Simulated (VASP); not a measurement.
# Fe (Pm-3m) in VASP: notebook

The runs below take Fe through single point, with LDA.

All numbers are computed with VASP 6.6.1; they aren't measurements. Logs are shortened: lines on timing, memory, paths and dates and some standing lists are left out, and cuts for length are marked.

**1. The cell of the first run**

Symmetry: Pm-3m, No. 221, cubic system. The conventional cell has a = 2.213 Å, b = 2.213 Å, c = 2.213 Å, α = 90.00°, β = 90.00°, γ = 90.00°. Fe (site symmetry m-3m) has 6 Fe at 2.21 Å within 2.9 Å.

**2. Single point, LDA**

INCAR reads:

```
SYSTEM = Fe
  PREC = Accurate
  ENCUT = 520
  EDIFF = 1E-7
  ISMEAR = -1
  SIGMA = 0.1
  LREAL = .FALSE.
  LASPH = .TRUE.
  NELM = 60
  ALGO = Normal
  ISIF = 2
  LWAVE = .FALSE.
  LCHARG = .FALSE.
  NBANDS = 10
```

KPOINTS reads:

```
Automatic mesh
0
G
  16 16 16
  0 0 0
```

POSCAR reads:

```
Fe
1.0
    2.2130377553      0.0000000000      0.0000000000
    0.0000000000      2.2130377553      0.0000000000
    0.0000000000      0.0000000000      2.2130377553
Fe
1
Direct
    0.0000000000      0.0000000000      0.0000000000
```

Potentials or basis: VASP PAW LDA potentials, release 64 (Fe).

On the command line:

```sh
> cat potpaw_LDA.64/Fe/POTCAR > POTCAR
> mpirun -np 1 vasp_std > vasp.out
```

OUTCAR:

```text
SYSTEM = Fe
   PREC = Accurate
   ENCUT = 520
   EDIFF = 1E-7
   ISMEAR = -1
   LREAL = .FALSE.
   LASPH = .TRUE.
   NELM = 60
   ISIF = 2

 ion  position               nearest neighbor table
   1  0.000  0.000  0.000-

  LATTYP: Found a simple cubic cell.
 ALAT       =     2.2130377553

  Lattice vectors:

 A1 = (   2.2130377553,   0.0000000000,   0.0000000000)
 A2 = (   0.0000000000,   2.2130377553,   0.0000000000)
 A3 = (   0.0000000000,   0.0000000000,   2.2130377553)

Analysis of symmetry for initial positions (statically):
=====================================================================
 Subroutine PRICEL returns:
 Original cell was already a primitive cell.

 Routine SETGRP: Setting up the symmetry group for a
 simple cubic supercell.

 Subroutine GETGRP returns: Found 48 space group operations
 (whereof 48 operations were pure point group operations)
 out of a pool of 48 trial point group operations.

The static configuration has the point symmetry O_h .

Analysis of symmetry for dynamics (positions and initial velocities):
=====================================================================
 Subroutine PRICEL returns:
 Original cell was already a primitive cell.

 Routine SETGRP: Setting up the symmetry group for a
 simple cubic supercell.

 Subroutine GETGRP returns: Found 48 space group operations
 (whereof 48 operations were pure point group operations)
 out of a pool of 48 trial point group operations.

The dynamic configuration has the point symmetry O_h .

 Subroutine INISYM returns: Found 48 space group operations
 (whereof 48 operations are pure point group operations),
 and found     1 'primitive' translations

----------------------------------------------------------------------------------------

                                     Primitive cell

  volume of cell :      10.8384

  direct lattice vectors                    reciprocal lattice vectors
     2.213037755  0.000000000  0.000000000     0.451867573  0.000000000  0.000000000
     0.000000000  2.213037755  0.000000000     0.000000000  0.451867573  0.000000000
     0.000000000  0.000000000  2.213037755     0.000000000  0.000000000  0.451867573

  length of vectors
     2.213037755  2.213037755  2.213037755     0.451867573  0.451867573  0.451867573

  position of ions in fractional coordinates (direct lattice)
     0.000000000  0.000000000  0.000000000

  ion indices of the primitive-cell ions
   primitive index   ion index
                 1           1

----------------------------------------------------------------------------------------

 KPOINTS: Automatic mesh

Automatic generation of k-mesh.
 Grid dimensions read from file:
 generate k-points for:   16   16   16

 Generating k-lattice:

  Cartesian coordinates                     Fractional coordinates (reciprocal lattice)
     0.028241723  0.000000000  0.000000000     0.062500000  0.000000000  0.000000000
     0.000000000  0.028241723  0.000000000     0.000000000  0.062500000  0.000000000
     0.000000000  0.000000000  0.028241723     0.000000000  0.000000000  0.062500000

  Length of vectors
     0.028241723  0.028241723  0.028241723

  Shift w.r.t. Gamma in fractional coordinates (k-lattice)
     0.000000000  0.000000000  0.000000000

 Subroutine IBZKPT returns following result:
 ===========================================

 Found    165 irreducible k-points:

 Following reciprocal coordinates:
            Coordinates               Weight
  0.000000  0.000000  0.000000      1.000000
  0.062500  0.000000  0.000000      6.000000
  0.125000  0.000000  0.000000      6.000000
  0.187500  0.000000  0.000000      6.000000
  0.250000  0.000000  0.000000      6.000000
  0.312500  0.000000  0.000000      6.000000
[... 16 lines left out ...]
  0.437500  0.125000  0.000000     24.000000
  0.500000  0.125000  0.000000     12.000000
 [... further k-points ...]
   k-points           NKPTS =    165   k-points in BZ     NKDIM =    165   number of bands    NBANDS=     10
   number of dos      NEDOS =    301   number of ions     NIONS =      1
   total plane-waves  NPLWV =   4096
   dimension x,y,z NGX =    16 NGY =   16 NGZ =   16
   dimension x,y,z NGXF=    32 NGYF=   32 NGZF=   32
   ions per type =               1
   NGX,Y,Z   is equivalent  to a cutoff of  12.02, 12.02, 12.02 a.u.
   NGXF,Y,Z  is equivalent  to a cutoff of  24.04, 24.04, 24.04 a.u.
 SYSTEM =  Fe
   PREC   = accura    normal or accurate (medium, high low for compatibility)
   ISTART =      0    job   : 0-new  1-cont  2-samecut
   ICHARG =      2    charge: 1-file 2-atom 10-const
   ISPIN  =      1    spin polarized calculation?
   LNONCOLLINEAR =      F non collinear calculations
   LSORBIT =      F    spin-orbit coupling
   LASPH  =      T    aspherical Exc in radial PAW
   ENCUT  =  520.0 eV  38.22 Ry    6.18 a.u.   4.11  4.11  4.11*2*pi/ulx,y,z
   NELM   =     60;   NELMIN=  2; NELMDL= -5     # of ELM steps
   EDIFF  = 0.1E-06   stopping-criterion for ELM
   LREAL  =      F    real-space projection
   EDIFFG = 0.1E-05   stopping-criterion for IOM
   NSW    =      0    number of steps for IOM
   IBRION =     -1    ionic relax: 0-MD 1-quasi-New 2-CG
   NFREE  =      0    steps in history (QN), initial steepest desc. (CG)
   ISIF   =      2    stress and relaxation
   ISYM   =      2    0-nonsym 1-usesym 2-fastsym
   POTIM  = 0.5000    time-step for ionic-motion
   TEBEG  =    0.0;   TEEND  =   0.0 temperature during run
   PSTRESS=    0.0 pullay stress
   NELECT =       8.0000    total number of electrons
   NUPDOWN=      -1.0000    fix difference up-down
   EMIN   =  10.00;   EMAX   =-10.00  energy-range for DOS
   EFERMI =   0.00;   METHOD = LEGACY
   ISMEAR =    -1;   SIGMA  =   0.10  broadening in eV -4-tet -1-fermi 0-gaus
   EFERMI_NEDOS =   21; number of points for ismear=-14 and -15
   IALGO  =     38    algorithm
   IMIX   =      4    mixing-type and parameters
     AMIX     =   0.40;   BMIX     =  1.00
     AMIX_MAG =   1.60;   BMIX_MAG =  1.00
  volume/ion in A,a.u.               =      10.84        73.14
  Fermi-wavevector in a.u.,A,eV,Ry     =   1.479504  2.795856 29.782210  2.188931
  Thomas-Fermi vector in A             =   2.593653
   LORBIT       =      0    0 simple, 1 ext, 2 COOP (PROOUT), +10 PAW based schemes
   GGA     = CA    functional components
   LHFCALC =     F    Hartree Fock is set to
   AEXX    =    0.0000 exact exchange contribution
   IVDW    =     0    specifies the selected vdW correction
   LEPSILON=     F    determine dielectric tensor
   LRPA    =     F    only Hartree local field effects (RPA)
 non-spin polarized calculation
  energy-cutoff  :      520.00
  volume of cell :       10.84
 maximum number of plane-waves:       304
   NGX =  9   NGY =  9   NGZ =  9

 number of electron       7.9999985 magnetization

 Free energy of the ion-electron system (eV)
  ---------------------------------------------------
  ext. energy  EPLUGINS =         0.00000000
  ---------------------------------------------------
  free energy    TOTEN  =        -8.38419707 eV

  energy without entropy =       -8.31588915  energy(sigma->0) =       -8.35004311

 E-fermi :   6.4166     XC(G=0): -13.5921

 val. band max:        6.4026202813   @ k =   0.2500   0.2500   0.1250
 cond. band min:       6.4526250730   @ k =   0.3125   0.3125   0.0625
 fundamental gap:      0.0500047917
 Fermi energy:         6.4165843265

 k-point     1 :       0.0000    0.0000    0.0000
  band No.  band energies     occupation
      1      -2.2464      2.00000
      2       2.2150      2.00000
      3       2.2150      2.00000
      4       7.4996      0.00004
      5       7.4996      0.00004
      6       7.4996      0.00004
      7      28.0350      0.00000
      8      28.0350      0.00000
      9      28.0350      0.00000
     10      32.4065      0.00000

 k-point     2 :       0.0625    0.0000    0.0000
  band No.  band energies     occupation
      1      -2.1123      2.00000
      2       2.2406      2.00000
      3       2.3011      2.00000
      4       7.4230      0.00009
      5       7.4230      0.00009
      6       7.5056      0.00004
      7      26.5126      0.00000
      8      28.2266      0.00000
      9      28.2266      0.00000
     10      32.3739      0.00000

 k-point     3 :       0.1250    0.0000    0.0000
  band No.  band energies     occupation
      1      -1.7206      2.00000
      2       2.3142      2.00000
      3       2.5524      2.00000
      4       7.2094      0.00072
      5       7.2094      0.00072
      6       7.5228      0.00003
      7      23.8756      0.00000
      8      28.7866      0.00000
      9      28.7866      0.00000
     10      32.2772      0.00000

 k-point     4 :       0.1875    0.0000    0.0000
  band No.  band energies     occupation
      1      -1.1039      2.00000
      2       2.4259      2.00000
      3       2.9474      2.00000
      4       6.9012      0.01560
      5       6.9012      0.01560
      6       7.5486      0.00002
      7      21.1880      0.00000
      8      29.6764      0.00000
      9      29.6764      0.00000
     10      32.1182      0.00000
[... 222 lines left out ...]
 k-point    22 :       0.3750    0.1250    0.0000
  band No.  band energies     occupation
      1       1.7468      2.00000
      2       3.0945      2.00000
      3       4.1039      2.00000
      4       5.9995      1.96959
      5       6.5170      0.53620
      6       7.3827      0.00013
      7      14.8276      0.00000
      8      27.8784      0.00000
      9      33.2595      0.00000
     10      34.4637      0.00000

 k-point    23 :       0.4375    0.1250    0.0000
  band No.  band energies     occupation
      1       2.3910      2.00000
      2       3.2248      2.00000
      3       3.9084      2.00000
      4       5.8266      1.99453
      5       7.0491      0.00358
      6       7.4037      0.00010
      7      13.3598      0.00000
      8      28.7289      0.00000
      9      33.1582      0.00000
     10      34.4169      0.00000

 k-point    24 :       0.5000    0.1250    0.0000
  band No.  band energies     occupation
      1       2.6618      2.00000
      2       3.3447      2.00000
      3       3.7043      2.00000
      4       5.7668      1.99699
      5       7.3384      0.00020
      6       7.4111      0.00010
      7      12.7727      0.00000
      8      29.1121      0.00000
      9      33.0776      0.00000
     10      33.9714      0.00000

 [... further k-points ...]
[... 5 lines left out ...]
  --------------------------------------------------------------------------------------
  -------------------------------------------------------------------------------------
  Total       -0.0570812     -0.0570812     -0.0570812     -0.0000000     -0.0000000      0.0000000
  in kB       -8.4379523     -8.4379523     -8.4379523     -0.0000000     -0.0000000      0.0000000
  external PRESSURE =      -8.4379523 kB  Pullay stress =       0.0000000 kB

 VOLUME and BASIS-vectors are now :
 -----------------------------------------------------------------------------
  energy-cutoff  :      520.00
  volume of cell :       10.84
      direct lattice vectors                 reciprocal lattice vectors
     2.213037755  0.000000000  0.000000000     0.451867573  0.000000000  0.000000000
     0.000000000  2.213037755  0.000000000     0.000000000  0.451867573  0.000000000
     0.000000000  0.000000000  2.213037755     0.000000000  0.000000000  0.451867573

 POSITION                                       TOTAL-FORCE (eV/Angst)
 -----------------------------------------------------------------------------------
      0.00000      0.00000      0.00000         0.000000      0.000000      0.000000
 -----------------------------------------------------------------------------------
    total drift:                               -0.000000     -0.000000      0.000000

  FREE ENERGIE OF THE ION-ELECTRON SYSTEM (eV)
  ---------------------------------------------------
  free  energy   TOTEN  =        -8.3841970748 eV

  energy  without entropy=       -8.3158891532  energy(sigma->0) =       -8.35004311
```

It took 15 s on 1 thread of Intel Xeon 6975P-C, shared host; peak memory 0.12 GiB.

What came out:

```
Free energy            : -8.3842 eV
Pressure               : -0.8 GPa
Band gap on the k mesh : zero (band 4 reaches 8.83 eV, above the bottom of band 5 at 5.67 eV)
```

Levels at points of the mesh, in eV from the Fermi level:
```tsv
k point	band 1	band 2	band 3	band 4	band 5	band 6	band 7	band 8
(0.00, 0.00, 0.00)	-8.66	-4.20	-4.20	1.08	1.08	1.08	21.62	21.62
(0.50, 0.00, 0.00)	-4.15	-3.49	-1.27	-0.70	-0.70	1.24	6.34	24.80
(0.50, 0.50, 0.00)	-5.40	-2.80	-0.33	-0.33	2.31	6.17	6.17	13.07
(0.50, 0.50, 0.50)	-3.88	-3.88	-3.88	2.41	2.41	13.20	14.46	14.46
```

Caveat: the run has no spin polarisation. Spin polarisation is off, so any magnetic state and its effect on volume and gap are missing.

**3. Single point, LDA (volume scaled by 1.12)**

INCAR reads:

```
PREC     = Accurate       # precision mode
ENCUT    = 520            # plane-wave cutoff, eV
EDIFF    = 1E-6           # SCF threshold, eV
ISMEAR   = -1             # smearing method
SIGMA    = 0.1            # smearing width, eV
LREAL    = F              # projectors in reciprocal space
LASPH    = T              # aspherical terms in the spheres
NELM     = 80             # most SCF steps
ALGO     = Normal         # electronic algorithm
ISIF     = 2              # what is computed and relaxed
LWAVE    = F              # write WAVECAR
LCHARG   = T              # write CHGCAR
GGA      = CA             # functional
LELF     = T              # ELF
LVHAR    = T            
NBANDS   = 10             # bands
```

KPOINTS reads:

```
Automatic mesh
0
Gamma
  16 16 16
```

POSCAR reads:

```
Fe
1.0
    2.2982370983      0.0000000000      0.0000000000
    0.0000000000      2.2982370983      0.0000000000
    0.0000000000      0.0000000000      2.2982370983
Fe
1
Direct
    0.0000000000      0.0000000000      0.0000000000
```

Potentials or basis: VASP PAW LDA potentials, release 64 (Fe).

On the command line:

```sh
> cat potpaw_LDA.64/Fe/POTCAR > POTCAR
> mpirun -np 1 vasp_std > vasp.out
```

It took 30 s on 1 thread of Intel Xeon 6975P-C, shared host; peak memory 0.13 GiB.

Results (log left out):

| Property | Result |
| --- | --- |
| Free energy | -8.2793 eV |
| Pressure | -22.6 GPa |
| Band gap on the k mesh | zero (band 4 reaches 7.24 eV, above the bottom of band 5 at 4.56 eV) |

Levels at points of the mesh, in eV from the Fermi level:
| k point | band 1 | band 2 | band 3 | band 4 | band 5 | band 6 | band 7 | band 8 |
| --- | --- | --- | --- | --- | --- | --- | --- | --- |
| (0.00, 0.00, 0.00) | -7.99 | -3.59 | -3.59 | 0.92 | 0.92 | 0.92 | 20.15 | 20.15 |
| (0.50, 0.00, 0.00) | -3.75 | -2.98 | -1.03 | -0.58 | -0.58 | 1.05 | 5.50 | 23.77 |
| (0.50, 0.50, 0.00) | -4.55 | -2.45 | -0.27 | -0.27 | 1.97 | 5.69 | 5.69 | 12.24 |
| (0.50, 0.50, 0.50) | -3.27 | -3.27 | -3.27 | 2.05 | 2.05 | 13.03 | 13.05 | 13.05 |

Caveat: the run has no spin polarisation.

**4. Single point, LDA, non-collinear spin, zero start, spin-orbit coupling**

INCAR reads:

```
SYSTEM = Fe
PREC = Accurate
ENCUT = 520
EDIFF = 1E-7
ISMEAR = -1
SIGMA = 0.1
LREAL = .FALSE.
LASPH = .TRUE.
NELM = 150
ALGO = Normal
ISIF = 2
LWAVE = .FALSE.
LCHARG = .TRUE.
LNONCOLLINEAR = .TRUE.
MAGMOM = 0 0 0
LORBIT = 11
LSORBIT = .TRUE.
GGA_COMPAT = .FALSE.
LORBMOM = .TRUE.
LMAXMIX = 4
GGA = CA
LVHAR = .TRUE.
NBANDS = 19
```

KPOINTS reads:

```
Automatic mesh
0
G
  14 14 14
  0 0 0
```

POSCAR reads:

```
Fe
1.0
    2.2130377553      0.0000000000      0.0000000000
    0.0000000000      2.2130377553      0.0000000000
    0.0000000000      0.0000000000      2.2130377553
Fe
1
Direct
    0.0000000000      0.0000000000      0.0000000000
```

On the command line:

```sh
> cat potpaw_LDA.64/Fe/POTCAR > POTCAR
> mpirun -np 1 vasp_ncl > vasp.out
```

Run time: 56 s. Hardware: 1 thread of Intel Xeon 6975P-C, shared host; peak memory 0.15 GiB.

It converged, with:

```yaml
Free_energy: -8.3901 eV
Pressure: -0.6 GPa
Net_moment: 0.00 μB per cell
Valence_electrons_inside_the_program's_atomic_spheres: Fe 7.60
```

Moments on the atoms (μB; x, y, z):
```
Fe  0.00 0.00 0.00
```

**5. The runs side by side**

| spin | cell | k mesh | gap on the mesh (eV) | pressure (GPa) |
| --- | --- | --- | --- | --- |
| off | a = 2.213 Å, 1 atom | 16 × 16 × 16 | none | -0.8 |
| off | a = 2.298 Å, 1 atom | 16 × 16 × 16 | none | -22.6 |
| non-collinear, zero start, SOC | a = 2.213 Å, 1 atom | 14 × 14 × 14 | - | -0.6 |

Alike in all rows: task single point; level LDA; potentials or basis VASP PAW LDA potentials, release 64 (Fe); cutoff (eV) 520; smearing fermi-dirac 0.1 eV.

Total energies depend on the potentials used, so only differences within one code and one set of settings carry meaning.
